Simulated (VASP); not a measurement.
Here is a VASP 6.6.1 calculation.

The input INCAR:

```
ALGO = Normal ; EDIFF = 1E-6
ENCUT = 600 ; GGA = PE
GGA_COMPAT = False ; ISIF = 2
ISMEAR = 0 ; LASPH = True
LCHARG = False ; LREAL = Auto
LWAVE = False ; NBANDS = 86
NELM = 120 ; PREC = Accurate
SIGMA = 0.01
```

KPOINTS

```
k-points
0
Gamma
  1 1 1
```

The input POSCAR:

```
MgO
1.0
   -4.2543812303      4.2543812303      4.2543812303
    4.2543812303     -4.2543812303      4.2543812303
    4.2543812303      4.2543812303     -4.2543812303
Mg O
16 16
Direct
    0.0000000000      0.0000000000      0.0000000000
    0.0000000000      0.2500000000      0.7500000000
    0.0000000000      0.5000000000      0.5000000000
    0.0000000000      0.7500000000      0.2500000000
    0.2500000000      0.0000000000      0.7500000000
    0.2500000000      0.2500000000      0.5000000000
    0.2500000000      0.5000000000      0.2500000000
    0.2500000000      0.7500000000      0.0000000000
    0.5000000000      0.0000000000      0.5000000000
    0.5000000000      0.2500000000      0.2500000000
    0.5000000000      0.5000000000      0.0000000000
    0.5000000000      0.7500000000      0.7500000000
    0.7500000000      0.0000000000      0.2500000000
    0.7500000000      0.2500000000      0.0000000000
    0.7500000000      0.5000000000      0.7500000000
    0.7500000000      0.7500000000      0.5000000000
    0.0000000000      0.0000000000      0.5000000000
    0.0000000000      0.2500000000      0.2500000000
    0.0000000000      0.5000000000      0.0000000000
    0.0000000000      0.7500000000      0.7500000000
    0.2500000000      0.0000000000      0.2500000000
    0.2500000000      0.2500000000      0.0000000000
    0.2500000000      0.5000000000      0.7500000000
    0.2500000000      0.7500000000      0.5000000000
    0.5000000000      0.0000000000      0.0000000000
    0.5000000000      0.2500000000      0.7500000000
    0.5000000000      0.5000000000      0.5000000000
    0.5000000000      0.7500000000      0.2500000000
    0.7500000000      0.0000000000      0.7500000000
    0.7500000000      0.2500000000      0.5000000000
    0.7500000000      0.5000000000      0.2500000000
    0.7500000000      0.7500000000      0.0000000000
```

Potentials or basis: VASP PAW PBE potentials, release 64 (Mg, O).

The run is started by

```console
$ cat potpaw_PBE.64/Mg/POTCAR potpaw_PBE.64/O/POTCAR > POTCAR
$ mpirun -np 1 vasp_gam > vasp.out
```

Question: Estimate the band gap on the k mesh.

Answer: 4.42 eV.

Question: What does it give for the pressure?

Answer: -1.4 GPa.

Caveat: the k points lie up to 1.04 Å⁻¹ apart; an odd mesh through Γ misses points on the zone boundary, where band edges can lie.

Time and hardware: the PBE single point behind this (32 atoms in its input) needed 1.7 min (wall time) on one MPI rank of Intel Xeon (Emerald Rapids). The host was shared with other jobs, which can slow a run.
